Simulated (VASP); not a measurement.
# Zr2N (P4_2/mnm) in VASP: further runs

Zr2N is run at these levels: LDA; tasks: vibrations by perturbation theory.

All numbers are computed with VASP 6.6.1; they aren't measurements. Logs are shortened: lines on timing, memory, paths and dates and some standing lists are left out, and cuts for length are marked.

## Step 1: The cell of the first run

Symmetry: P4_2/mnm, No. 136, tetragonal system. The conventional cell has a = 5.248 Å, b = 5.248 Å, c = 3.204 Å, α = 90.00°, β = 90.00°, γ = 90.00°. Within 2.9 Å of Zr (site symmetry m2m) lie 3 N at 2.19 to 2.21 Å. Within 2.9 Å of N (site symmetry mmm) lie 6 Zr at 2.19 to 2.21 Å.

## Step 2: Vibrations by perturbation theory, LDA

The input, INCAR:

```
ALGO = Normal
EDIFF = 1E-8
ENCUT = 520
IBRION = 8
ISIF = 2
ISMEAR = -1
KPAR = 4
LASPH = True
LCHARG = False
LREAL = False
LWAVE = False
NBANDS = 38
NELM = 60
NSW = 1
PREC = Accurate
SIGMA = 0.15
```

The input, KPOINTS:

```
k-points
0
Gamma
  8 8 12
```

The input, POSCAR:

```
Zr2N
1.0
    5.2479272030      0.0000000000      0.0000000000
    0.0000000000      5.2479272030      0.0000000000
    0.0000000000      0.0000000000      3.2041331522
Zr N
4 2
Direct
    0.2948894711      0.2948894711      0.0000000000
    0.7051105289      0.7051105289      0.0000000000
    0.7948894711      0.2051105289      0.5000000000
    0.2051105289      0.7948894711      0.5000000000
    0.0000000000      0.0000000000      0.0000000000
    0.5000000000      0.5000000000      0.5000000000
```

Potentials or basis: VASP PAW LDA potentials, release 64 (Zr_sv, N).

The run is started by

```
$ cat potpaw_LDA.64/Zr_sv/POTCAR potpaw_LDA.64/N/POTCAR > POTCAR
$ mpirun -np 4 vasp_std > vasp.out
```

OUTCAR:

```text
EDIFF = 1E-8
   ENCUT = 520
   IBRION = 8
   ISIF = 2
   ISMEAR = -1
   LASPH = True
   LREAL = False
   NELM = 60
   NSW = 1
   PREC = Accurate

 ion  position               nearest neighbor table
   1  0.295  0.295  0.000-   5 2.19   6 2.21   6 2.21   2 3.04   4 3.11   3 3.11   4 3.11   3 3.11
                             4 3.11   4 3.11   3 3.11   3 3.11   2 3.77   2 3.77
   2  0.705  0.705  0.000-   5 2.19   6 2.21   6 2.21   1 3.04   4 3.11   3 3.11   4 3.11   3 3.11
                             3 3.11   3 3.11   4 3.11   4 3.11   1 3.77   1 3.77
   3  0.795  0.205  0.500-   6 2.19   5 2.21   5 2.21   4 3.04   1 3.11   1 3.11   2 3.11   2 3.11
                             2 3.11   2 3.11   1 3.11   1 3.11   4 3.77   4 3.77
   4  0.205  0.795  0.500-   6 2.19   5 2.21   5 2.21   3 3.04   1 3.11   1 3.11   2 3.11   2 3.11
                             1 3.11   1 3.11   2 3.11   2 3.11   3 3.77   3 3.77
   5  0.000  0.000  0.000-   1 2.19   2 2.19   3 2.21   4 2.21   3 2.21   4 2.21
   6  0.500  0.500  0.500-   3 2.19   4 2.19   1 2.21   2 2.21   1 2.21   2 2.21

  LATTYP: Found a simple tetragonal cell.
 ALAT       =     5.2479272030
 C/A-ratio  =     0.6105521339

  Lattice vectors:

 A1 = (   5.2479272030,   0.0000000000,   0.0000000000)
 A2 = (   0.0000000000,   5.2479272030,   0.0000000000)
 A3 = (   0.0000000000,   0.0000000000,   3.2041331522)

Analysis of symmetry for initial positions (statically):
[... 1244 lines left out ...]
  z     0.00000     0.00000     0.00000     0.00000     0.00000     0.00000

 SECOND DERIVATIVES (NOT SYMMETRIZED)
 ------------------------------------
               1X          1Y          1Z          2X          2Y          2Z          3X          3Y          3Z          4X          4Y          4Z          5X          5Y          5Z          6X          6Y          6Z
  1X   -15.376123   -6.532614    0.000000    1.492952    2.234562    0.000000    7.207242    0.053568    0.000000   -0.392431   -0.045320    0.000000    4.546070    2.697121    0.000000    2.522290    1.592683    0.000000
  1Y    -6.532614  -15.376123    0.000000    2.234562    1.492952    0.000000   -0.045320   -0.392431    0.000000    0.053568    7.207242    0.000000    2.697121    4.546070    0.000000    1.592683    2.522290    0.000000
  1Z     0.000000    0.000000  -13.212687    0.000000    0.000000   -0.899352    0.000000    0.000000    2.732969    0.000000    0.000000    2.732969    0.000000    0.000000    1.654031    0.000000    0.000000    6.992070
  2X     1.492952    2.234562    0.000000  -15.376123   -6.532614    0.000000   -0.392431   -0.045320    0.000000    7.207242    0.053568    0.000000    4.546070    2.697121    0.000000    2.522290    1.592683    0.000000
  2Y     2.234562    1.492952    0.000000   -6.532614  -15.376123    0.000000    0.053568    7.207242    0.000000   -0.045320   -0.392431    0.000000    2.697121    4.546070    0.000000    1.592683    2.522290    0.000000
  2Z     0.000000    0.000000   -0.899352    0.000000    0.000000  -13.212687    0.000000    0.000000    2.732969    0.000000    0.000000    2.732969    0.000000    0.000000    1.654031    0.000000    0.000000    6.992070
  3X     7.207242   -0.053568    0.000000   -0.392431    0.045320    0.000000  -15.376123    6.532614    0.000000    1.492952   -2.234562    0.000000    2.522290   -1.592683    0.000000    4.546070   -2.697121    0.000000
  3Y     0.045320   -0.392431    0.000000   -0.053568    7.207242    0.000000    6.532614  -15.376123    0.000000   -2.234562    1.492952    0.000000   -1.592683    2.522290    0.000000   -2.697121    4.546070    0.000000
  3Z     0.000000    0.000000    2.732969    0.000000    0.000000    2.732969    0.000000    0.000000  -13.212687    0.000000    0.000000   -0.899352    0.000000    0.000000    6.992070    0.000000    0.000000    1.654031
  4X    -0.392431    0.045320    0.000000    7.207242   -0.053568    0.000000    1.492952   -2.234562    0.000000  -15.376123    6.532614    0.000000    2.522290   -1.592683    0.000000    4.546070   -2.697121    0.000000
  4Y    -0.053568    7.207242    0.000000    0.045320   -0.392431    0.000000   -2.234562    1.492952    0.000000    6.532614  -15.376123    0.000000   -1.592683    2.522290    0.000000   -2.697121    4.546070    0.000000
  4Z     0.000000    0.000000    2.732969    0.000000    0.000000    2.732969    0.000000    0.000000   -0.899352    0.000000    0.000000  -13.212687    0.000000    0.000000    6.992070    0.000000    0.000000    1.654031
  5X     4.556991    2.700819    0.000000    4.556991    2.700819    0.000000    2.519522   -1.587125    0.000000    2.519522   -1.587125    0.000000  -15.238446   -2.229252    0.000000    1.085420    0.001864    0.000000
  5Y     2.700819    4.556991    0.000000    2.700819    4.556991    0.000000   -1.587125    2.519522    0.000000   -1.587125    2.519522    0.000000   -2.229252  -15.238446    0.000000    0.001864    1.085420    0.000000
  5Z     0.000000    0.000000    1.660348    0.000000    0.000000    1.660348    0.000000    0.000000    6.994073    0.000000    0.000000    6.994073    0.000000    0.000000  -16.816117    0.000000    0.000000   -0.492725
  6X     2.519522    1.587125    0.000000    2.519522    1.587125    0.000000    4.556991   -2.700819    0.000000    4.556991   -2.700819    0.000000    1.085420   -0.001864    0.000000  -15.238446    2.229252    0.000000
  6Y     1.587125    2.519522    0.000000    1.587125    2.519522    0.000000   -2.700819    4.556991    0.000000   -2.700819    4.556991    0.000000   -0.001864    1.085420    0.000000    2.229252  -15.238446    0.000000
  6Z     0.000000    0.000000    6.994073    0.000000    0.000000    6.994073    0.000000    0.000000    1.660348    0.000000    0.000000    1.660348    0.000000    0.000000   -0.492725    0.000000    0.000000  -16.816117

 Eigenvectors and eigenvalues of the dynamical matrix
 ----------------------------------------------------

   1 f  =   18.036227 THz   113.324956 2PiTHz  601.623774 cm-1    74.591808 meV
             X         Y         Z           dx          dy          dz
      1.547558  1.547558  0.000000     0.000000    0.000000   -0.133423
      3.700369  3.700369  0.000000     0.000000    0.000000   -0.133423
      4.171522  1.076405  1.602067    -0.000000    0.000000   -0.133423
      1.076405  4.171522  1.602067    -0.000000    0.000000   -0.133423
      0.000000  0.000000  0.000000    -0.000000   -0.000000    0.681467
      2.623964  2.623964  1.602067     0.000000   -0.000000    0.681467
[... 145 lines left out ...]
  18 f/i=    0.005923 THz     0.037214 2PiTHz    0.197565 cm-1     0.024495 meV
             X         Y         Z           dx          dy          dz
      1.547558  1.547558  0.000000    -0.190987   -0.442153   -0.000000
      3.700369  3.700369  0.000000    -0.190987   -0.442153   -0.000000
      4.171522  1.076405  1.602067    -0.191605   -0.442420   -0.000000
      1.076405  4.171522  1.602067    -0.191605   -0.442420   -0.000000
      0.000000  0.000000  0.000000    -0.074749   -0.173064   -0.000000
      2.623964  2.623964  1.602067    -0.075004   -0.173174   -0.000000

--------------------------------------------------------------------------------------------------------

 ELASTIC MODULI CONTR FROM IONIC RELAXATION (kBar)
 Direction    XX          YY          ZZ          XY          YZ          ZX
 --------------------------------------------------------------------------------
 XX       -1680.0488   1652.3047    -23.7666     -0.0000     -0.0000      0.0000
 YY        1652.3047  -1680.0488    -23.7666      0.0000      0.0000     -0.0000
 ZZ         -23.7666    -23.7666    -40.7187      0.0000     -0.0000     -0.0000
 XY          -0.0000      0.0000      0.0000    -41.1467     -0.0000      0.0000
 YZ          -0.0000      0.0000     -0.0000     -0.0000   -117.8261     -0.0000
 ZX           0.0000     -0.0000     -0.0000      0.0000     -0.0000   -112.3492
 --------------------------------------------------------------------------------
```

Wall time 23 min (4 MPI ranks of Intel Xeon Platinum 8488C (Sapphire Rapids), shared host); peak memory 1.3 GiB.

Results:

```yaml
Highest_phonon_frequency_at_Γ: 602 cm⁻¹
```

Phonon frequencies in cm⁻¹ (negative: imaginary):
```
              q point                                                       frequencies
(0.000, 0.000, 0.000)  0 0 0 35 192 192 215 217 227 227 233 314 513 513 574 600 600 602
```

Caveat: the cell stands under pressure or tension, which shifts response properties.

## Step 3: Vibrations by perturbation theory, LDA (15.10 Å³/atom)

This run uses another cell than the first one, of 15.10 Å³/atom.

The input, INCAR:

```
  ALGO = Normal
  EDIFF = 1E-8
  ENCUT = 520
  GGA = CA
  IBRION = 8
  ISIF = 2
  ISMEAR = -1
  KPAR = 4
  LASPH = True
  LCHARG = True
  LREAL = False
  LWAVE = False
  NBANDS = 38
  NELM = 60
  NSW = 1
  PREC = Accurate
  SIGMA = 0.15
```

KPOINTS is that of step 2.

The input, POSCAR:

```
Zr2N
1.0
    5.2950006535      0.0000000000      0.0000000000
    0.0000000000      5.2950006535      0.0000000000
    0.0000000000      0.0000000000      3.2310686838
Zr N
4 2
Direct
    0.2953585937      0.2953585937      0.0000000000
    0.7046414063      0.7046414063      0.0000000000
    0.7953585937      0.2046414063      0.5000000000
    0.2046414063      0.7953585937      0.5000000000
    0.0000000000      0.0000000000      0.0000000000
    0.5000000000      0.5000000000      0.5000000000
```

Potentials or basis: VASP PAW LDA potentials, release 64 (Zr_sv, N).

The run is started by

```
$ cat potpaw_LDA.64/Zr_sv/POTCAR potpaw_LDA.64/N/POTCAR > POTCAR
$ mpirun -np 4 vasp_std > vasp.out
```

OUTCAR:

```text
EDIFF = 1E-8
   ENCUT = 520
   GGA = CA
   IBRION = 8
   ISIF = 2
   ISMEAR = -1
   LASPH = True
   LREAL = False
   NELM = 60
   NSW = 1
   PREC = Accurate

 ion  position               nearest neighbor table
   1  0.295  0.295  0.000-   5 2.21   6 2.23   6 2.23   2 3.06   4 3.14   3 3.14   4 3.14   3 3.14
                             4 3.14   4 3.14   3 3.14   3 3.14   2 3.81   2 3.81
   2  0.705  0.705  0.000-   5 2.21   6 2.23   6 2.23   1 3.06   4 3.14   3 3.14   4 3.14   3 3.14
                             3 3.14   3 3.14   4 3.14   4 3.14   1 3.81   1 3.81
   3  0.795  0.205  0.500-   6 2.21   5 2.23   5 2.23   4 3.06   1 3.14   1 3.14   2 3.14   2 3.14
                             2 3.14   2 3.14   1 3.14   1 3.14   4 3.81   4 3.81
   4  0.205  0.795  0.500-   6 2.21   5 2.23   5 2.23   3 3.06   1 3.14   1 3.14   2 3.14   2 3.14
                             1 3.14   1 3.14   2 3.14   2 3.14   3 3.81   3 3.81
   5  0.000  0.000  0.000-   1 2.21   2 2.21   3 2.23   4 2.23   3 2.23   4 2.23
   6  0.500  0.500  0.500-   3 2.21   4 2.21   1 2.23   2 2.23   1 2.23   2 2.23

  LATTYP: Found a simple tetragonal cell.
 ALAT       =     5.2950006535
 C/A-ratio  =     0.6102111964

  Lattice vectors:

 A1 = (   5.2950006535,   0.0000000000,   0.0000000000)
 A2 = (   0.0000000000,   5.2950006535,   0.0000000000)
 A3 = (   0.0000000000,   0.0000000000,   3.2310686838)

Analysis of symmetry for initial positions (statically):
=====================================================================
 Subroutine PRICEL returns:
 Original cell was already a primitive cell.

 Routine SETGRP: Setting up the symmetry group for a
 simple tetragonal supercell.

 Subroutine GETGRP returns: Found 16 space group operations
 (whereof  8 operations were pure point group operations)
 out of a pool of 16 trial point group operations.

The static configuration has the point symmetry D_2h.
 The point group associated with its full space group is D_4h.

Analysis of symmetry for dynamics (positions and initial velocities):
=====================================================================
 Subroutine PRICEL returns:
 Original cell was already a primitive cell.
[... 1204 lines left out ...]
--------------------------------------- Ionic step       18  -------------------------------------------

 Free energy of the ion-electron system (eV)
  ---------------------------------------------------
  ---------------------------------------------------
  free energy    TOTEN  =        -0.23091409 eV

  energy without entropy =       -0.23091409

------------------------ aborting loop because EDIFF is reached ----------------------------------------

 INTERNAL STRAIN TENSOR  FOR ION    5  DIRECTION 3   (eV/Angst):
 -----------------------------------------------------------------------------
    -0.00773  0.03159  0.00000
     0.03159 -0.00773  0.00000
     0.00000  0.00000  0.02785

 INTERNAL STRAIN TENSOR FOR ION    6 for displacements in x,y,z  (eV/Angst):
          X           Y           Z          XY          YZ          ZX
  --------------------------------------------------------------------------------
  x     0.00000     0.00000     0.00000     0.00000     0.00000     0.00000
  y     0.00000     0.00000     0.00000     0.00000     0.00000     0.00000
  z     0.00000     0.00000     0.00000     0.00000     0.00000     0.00000

 SECOND DERIVATIVES (NOT SYMMETRIZED)
 ------------------------------------
               1X          1Y          1Z          2X          2Y          2Z          3X          3Y          3Z          4X          4Y          4Z          5X          5Y          5Z          6X          6Y          6Z
  1X   -14.133618   -5.694357    0.000000    1.384865    2.157302    0.000000    6.639265    0.019534    0.000000   -0.353010   -0.010673    0.000000    4.146964    2.233954    0.000000    2.315535    1.294241    0.000000
  1Y    -5.694357  -14.133618    0.000000    2.157302    1.384865    0.000000   -0.010673   -0.353010    0.000000    0.019534    6.639265    0.000000    2.233954    4.146964    0.000000    1.294241    2.315535    0.000000
  1Z     0.000000    0.000000  -12.280580    0.000000    0.000000   -0.876514    0.000000    0.000000    2.576384    0.000000    0.000000    2.576384    0.000000    0.000000    1.666487    0.000000    0.000000    6.337837
  2X     1.384865    2.157302    0.000000  -14.133618   -5.694357    0.000000   -0.353010   -0.010673    0.000000    6.639265    0.019534    0.000000    4.146964    2.233954    0.000000    2.315535    1.294241    0.000000
  2Y     2.157302    1.384865    0.000000   -5.694357  -14.133618    0.000000    0.019534    6.639265    0.000000   -0.010673   -0.353010    0.000000    2.233954    4.146964    0.000000    1.294241    2.315535    0.000000
  2Z     0.000000    0.000000   -0.876514    0.000000    0.000000  -12.280580    0.000000    0.000000    2.576384    0.000000    0.000000    2.576384    0.000000    0.000000    1.666487    0.000000    0.000000    6.337837
  3X     6.639265   -0.019534    0.000000   -0.353010    0.010673    0.000000  -14.133618    5.694357    0.000000    1.384865   -2.157302    0.000000    2.315535   -1.294241    0.000000    4.146964   -2.233954    0.000000
  3Y     0.010673   -0.353010    0.000000   -0.019534    6.639265    0.000000    5.694357  -14.133618    0.000000   -2.157302    1.384865    0.000000   -1.294241    2.315535    0.000000   -2.233954    4.146964    0.000000
  3Z     0.000000    0.000000    2.576384    0.000000    0.000000    2.576384    0.000000    0.000000  -12.280580    0.000000    0.000000   -0.876514    0.000000    0.000000    6.337837    0.000000    0.000000    1.666487
  4X    -0.353010    0.010673    0.000000    6.639265   -0.019534    0.000000    1.384865   -2.157302    0.000000  -14.133618    5.694357    0.000000    2.315535   -1.294241    0.000000    4.146964   -2.233954    0.000000
  4Y    -0.019534    6.639265    0.000000    0.010673   -0.353010    0.000000   -2.157302    1.384865    0.000000    5.694357  -14.133618    0.000000   -1.294241    2.315535    0.000000   -2.233954    4.146964    0.000000
  4Z     0.000000    0.000000    2.576384    0.000000    0.000000    2.576384    0.000000    0.000000   -0.876514    0.000000    0.000000  -12.280580    0.000000    0.000000    6.337837    0.000000    0.000000    1.666487
  5X     4.149325    2.234872    0.000000    4.149325    2.234872    0.000000    2.306377   -1.291182    0.000000    2.306377   -1.291182    0.000000  -13.925036   -1.889548    0.000000    1.013633    0.002167    0.000000
  5Y     2.234872    4.149325    0.000000    2.234872    4.149325    0.000000   -1.291182    2.306377    0.000000   -1.291182    2.306377    0.000000   -1.889548  -13.925036    0.000000    0.002167    1.013633    0.000000
  5Z     0.000000    0.000000    1.674772    0.000000    0.000000    1.674772    0.000000    0.000000    6.340183    0.000000    0.000000    6.340183    0.000000    0.000000  -15.613464    0.000000    0.000000   -0.416446
  6X     2.306377    1.291182    0.000000    2.306377    1.291182    0.000000    4.149325   -2.234872    0.000000    4.149325   -2.234872    0.000000    1.013633   -0.002167    0.000000  -13.925036    1.889548    0.000000
  6Y     1.291182    2.306377    0.000000    1.291182    2.306377    0.000000   -2.234872    4.149325    0.000000   -2.234872    4.149325    0.000000   -0.002167    1.013633    0.000000    1.889548  -13.925036    0.000000
  6Z     0.000000    0.000000    6.340183    0.000000    0.000000    6.340183    0.000000    0.000000    1.674772    0.000000    0.000000    1.674772    0.000000    0.000000   -0.416446    0.000000    0.000000  -15.613464

 Eigenvectors and eigenvalues of the dynamical matrix
 ----------------------------------------------------

   1 f  =   17.356877 THz   109.056474 2PiTHz  578.963095 cm-1    71.782243 meV
             X         Y         Z           dx          dy          dz
      1.563924  1.563924  0.000000     0.000000   -0.000000   -0.133400
      3.731077  3.731077  0.000000     0.000000   -0.000000   -0.133400
      4.211424  1.083576  1.615534     0.000000   -0.000000   -0.133400
      1.083576  4.211424  1.615534     0.000000   -0.000000   -0.133400
      0.000000  0.000000  0.000000     0.000000    0.000000    0.681475
      2.647500  2.647500  1.615534    -0.000000    0.000000    0.681475
[... 145 lines left out ...]
  18 f/i=    0.004470 THz     0.028087 2PiTHz    0.149111 cm-1     0.018487 meV
             X         Y         Z           dx          dy          dz
      1.563924  1.563924  0.000000    -0.479150   -0.050367    0.000000
      3.731077  3.731077  0.000000    -0.479150   -0.050367    0.000000
      4.211424  1.083576  1.615534    -0.479202   -0.050862    0.000000
      1.083576  4.211424  1.615534    -0.479202   -0.050862    0.000000
      0.000000  0.000000  0.000000    -0.187774   -0.019727    0.000000
      2.647500  2.647500  1.615534    -0.187797   -0.019944    0.000000

--------------------------------------------------------------------------------------------------------

 ELASTIC MODULI CONTR FROM IONIC RELAXATION (kBar)
 Direction    XX          YY          ZZ          XY          YZ          ZX
 --------------------------------------------------------------------------------
 XX        -926.8096    878.0017    -21.8760     -0.0000     -0.0000      0.0000
 YY         878.0017   -926.8096    -21.8760      0.0000      0.0000     -0.0000
 ZZ         -21.8760    -21.8760    -19.6100     -0.0000      0.0000     -0.0000
 XY          -0.0000      0.0000     -0.0000    -30.2479      0.0000     -0.0000
 YZ          -0.0000      0.0000      0.0000      0.0000    -83.0942      0.0000
 ZX           0.0000     -0.0000     -0.0000     -0.0000      0.0000    -78.4777
 --------------------------------------------------------------------------------
```

It took 22 min on 4 MPI ranks of Intel Xeon Platinum 8488C (Sapphire Rapids), shared host; peak memory 1.4 GiB.

What came out:

* Highest phonon frequency at Γ: 579 cm⁻¹

Phonon frequencies in cm⁻¹ (negative: imaginary):
| q point | frequencies |
| --- | --- |
| (0.000, 0.000, 0.000) | 0 0 0 44 184 184 209 211 221 221 221 301 492 492 552 570 570 579 |

Caveat: the cell stands under pressure or tension, which shifts response properties.

(Part 1 of 2 ends here.)
